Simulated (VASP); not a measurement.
Write the native input for VASP 6.6.1 that does the following.

| Item | Value |
| --- | --- |
| Task | electric field gradients |
| Functional | LDA |
| Potentials or basis | VASP PAW LDA potentials, release 64 (C) |
| Cutoff | 520 eV |
| k mesh | 16 × 16 × 16 |
| Occupations | fermi-dirac, width 0.03 eV |
| Spin | no spin polarisation |
| Dipole correction | no |
| Further INCAR settings | ALGO = Normal; EDIFF = 1e-08; NBANDS = 11 |

The structure of C lies in POSCAR:

```
C
1.0
    0.0000000000      1.7834000000      1.7477320000
    1.7834000000      0.0000000000      1.7477320000
    1.7834000000      1.7834000000      0.0000000000
C
2
Direct
    0.5000000000      0.5000000000      0.5000000000
    0.7500000000      0.7500000000      0.7500000000
```

This cell differs from its parent crystal: zz strain of -2 %.

These files were run (other wordings do the same):

INCAR

```
PREC = Accurate
ENCUT = 520
EDIFF = 1E-8
ISMEAR = -1
SIGMA = 0.03
LREAL = F
LASPH = T
NELM = 120
ALGO = Normal
ISIF = 2
LWAVE = F
LCHARG = F
LEFG = T
NBANDS = 11
GGA_COMPAT = F
```

KPOINTS

```
Automatic mesh
0
Gamma
  16 16 16
```

Potentials or basis: VASP PAW LDA potentials, release 64 (C).

Run with:

```bash
$ cat potpaw_LDA.64/C/POTCAR > POTCAR
$ mpirun -np 1 vasp_std > vasp.out
```

It gave:

* Pressure: -2.8 GPa
* Band gap on the k mesh: 3.62 eV (least direct gap 5.24 eV)
* Largest electric field gradient by atom: C -0.8 V/Å²

Caveat: the cell differs from its parent crystal (zz strain of -2 %); the stress differs along the axes, from -9 to 10 GPa; without QUAD_EFG the Cq values of the log hold for a quadrupole moment of 1 mb, not for the nuclei.

Wall time 28 s on 1 thread of Intel Xeon 8481C, on a shared host, peak memory 0.14 GiB.
